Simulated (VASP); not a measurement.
## OsClF: single point with PBE

System: OsClF, a slab with vacuum.

```
Os F Cl
1.0
     3.47529    0.00000    0.00000
    -1.73765    3.00969    0.00000
     0.00000    0.00000   29.01497
Os F Cl
1 1 1
Direct
  0.00000 0.00000 0.31074
  0.33333 0.66667 0.34582
  0.66667 0.33333 0.27400
```

```
Program             : VASP 6.6.1
Task                : single point
Functional          : PBE
Potentials or basis : VASP PAW PBE potentials, release 64 (Os, F, Cl)
Cutoff              : 520 eV
k mesh              : 12 × 12 × 1
Occupations         : fermi-dirac, width 0.02 eV
Spin                : no spin polarisation
```

```yaml
Largest_force: 0.371 eV/Å
Band_gap_on_the_k_mesh: 1.40 eV (least direct gap 1.72 eV)
```

Forces in eV/Å, atoms in the order of the input:
```
Os   0.000  0.000 -0.291
F    0.000  0.000  0.371
Cl   0.000  0.000 -0.080
```

Levels at points of the mesh, in eV from the valence-band top:
```tsv
k point	band 7	band 8	band 9	band 10	band 11	band 12	band 13	band 14	band 15	band 16
(0.00, 0.00, 0.00)	-5.06	-4.93	-1.34	-1.34	-0.06	2.51	2.51	2.65	3.97	4.40
(0.50, 0.00, 0.00)	-5.80	-5.16	-1.15	-0.46	-0.36	1.45	2.34	4.89	6.15	7.59
```

Run time: 4.7 min on 1 thread of Intel Xeon 8259CL, on a shared host, peak memory 0.48 GiB.

Caveat: spin-orbit coupling is left out, which moves the levels of the heavy elements.
